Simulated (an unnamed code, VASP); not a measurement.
**Sc3As: VASP beside the unnamed code**

```xyz
4
Lattice="-1.9279 2.1939 4.9322 1.9279 -2.1939 4.9322 1.9279 2.1939 -4.9322" Properties=species:S:1:pos:R:3 pbc="T T T"
Sc    1.9279    0.0000    2.7027
Sc    0.0000    2.1939    2.2295
Sc    0.0000    0.0000    0.0000
As    0.0000    0.0000    4.9322
```

Change from the starting cell: the structure that the rattled cell fell into.

Alike in both runs: task relaxation of cell and atoms; functional PBE; k mesh 6 × 6 × 6; occupations gaussian, width 0.1 eV; no spin polarisation.

|  | VASP | unnamed code |
| --- | --- | --- |
| version | VASP 6.6.1 | unnamed code |
| potentials or method | VASP PAW PBE potentials, release 64 (Sc_sv, As) | scalar-relativistic, plane waves, PAW |
| plane-wave cutoff (eV) | 600 | 420 |
| valence electrons in the cell | 38 | 48 |

VASP gave:

```
gap on the k mesh at the Fermi level, each at its own relaxed structure (eV)  : none
relaxed volume (Å³/atom)                                                      : 21.44
relaxed length of the cell vector where the two differ most in proportion (Å) : 5.919
```

**Question.** Estimate the unnamed code's values.

**Answer.** gap on the k mesh at the Fermi level, each at its own relaxed structure (eV): none; relaxed volume (Å³/atom): 21.45; relaxed length of the cell vector where the two differ most in proportion (Å): 5.913.

A gap of «none» marks a metal or a gap that the smearing closes. VASP's potentials hold 38 valence electrons a cell and the unnamed code's 48, so a difference there can come from the potentials and not from the codes.

The k mesh is coarse, so the values compare programs but aren't converged.

Run times:

- unnamed code: 24 s of wall time on 1 thread of an Intel Xeon 6975P-C (Granite Rapids), started by `dft run input.yaml --threads 1 --pin off --max-ram 2560MiB --backend cpu --events-out ev --progress --plain --runs-dir out`.

Each run was timed once on a shared host, so it is rough. The unnamed code's time covers its whole relaxation, of 6 steps. The unnamed code was a development build.
